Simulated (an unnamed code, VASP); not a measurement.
Two plane-wave programs on TaS2

Contents of INCAR:

```
SYSTEM = TaS2
  ALGO = Normal
  DIPOL = 0.5 0.5 0.394
  EDIFF = 1E-6
  ENCUT = 400
  GGA = PE
  GGA_COMPAT = .False.
  IDIPOL = 3
  ISIF = 2
  ISMEAR = 0
  IVDW = 12
  LASPH = .True.
  LCHARG = .False.
  LDIPOL = .True.
  LREAL = .False.
  LWAVE = .False.
  NBANDS = 32
  NELM = 120
  NELMDL = -8
  PREC = Accurate
  SIGMA = 0.1
```

File KPOINTS:

```
k-points
0
Gamma
  12 12 1
  0 0 0
```

POSCAR

```
TaS2
1.0
    3.3435339237      0.0000000000      0.0000000000
   -1.6717669619      2.8955853164      0.0000000000
    0.0000000000      0.0000000000     23.6702361997
S Ta
4 2
Direct
    0.6666666667      0.3333333333      0.1901121713
    0.3333333333      0.6666666667      0.3204496160
    1.1111111111     -0.1111111111      0.4666247521
    0.7777777778      0.2222222222      0.5969621968
    0.0000000000      0.0000000000      0.2552808936
    0.4444444444     -0.4444444444      0.5317934745
```

Input for the unnamed code:

```yaml
crystal:
  lattice:
    - [3.3435339237, 0.0, 0.0]
    - [-1.6717669619, 2.8955853164, 0.0]
    - [0.0, 0.0, 23.6702361997]
  atoms:
    - { symbol: S, position: [0.6666666667, 0.3333333333, 0.1901121713] }
    - { symbol: Ta, position: [0.0, 0.0, 0.2552808936] }
    - { symbol: S, position: [0.3333333333, 0.6666666667, 0.320449616] }
    - { symbol: S, position: [1.1111111111, -0.1111111111, 0.4666247521] }
    - { symbol: Ta, position: [0.4444444444, -0.4444444444, 0.5317934745] }
    - { symbol: S, position: [0.7777777778, 0.2222222222, 0.5969621968] }
basis:
  ecutwfc: 420
kpoints:
  mp_grid: { grid: [12, 12, 1] }
hamiltonian:
  xc: pbe
  dispersion: d3bj
scf:
  occupations: { method: gaussian, width: 0.1 }
output:
  forces: true
  eigenvalues: true
efield:
  axis: 3
  dipole_correction: true
  ramp_width: 0.04
```

Alike in both runs: task single point; functional PBE; dispersion D3(BJ); k mesh 12 × 12 × 1; occupations gaussian, width 0.1 eV; no spin polarisation.

|  | VASP | unnamed code |
| --- | --- | --- |
| version | VASP 6.6.1 | unnamed code |
| potentials or method | VASP PAW PBE potentials, release 64 (S, Ta_pv) | scalar-relativistic, plane waves, PAW |
| plane-wave cutoff (eV) | 400 | 420 |
| valence electrons in the cell | 46 | 50 |

```tsv
	VASP	unnamed code	unnamed code less VASP
gap on the k mesh at the Fermi level (eV)	none	none	-
rms of the force components (eV/Å)	0.031	0.030	-0.0007
```

A gap of «none» marks a metal or a gap that the smearing closes. VASP's potentials hold 46 valence electrons a cell and the unnamed code's 50, so a difference there can come from the potentials and not from the codes.

Neither program's run includes spin-orbit coupling.

Cost of the runs:

|  | unnamed code | VASP |
| --- | --- | --- |
| wall time | 11 s | not given |
| run on | 1 thread | 1 core |
| processor | Intel Xeon 6975P-C (Granite Rapids) | Intel Xeon 8259CL |
| launch command | `dft run input.yaml --threads 1 --pin off --max-ram 3072MiB --backend cpu --events-out ev --progress --plain --runs-dir out` | `mpirun -np 1 vasp_std > vasp.out` |

Each run was timed once on a shared host, so it is rough. A run may also have computed things that aren't shown. The unnamed code was a development build. These times show the scale of the cost.
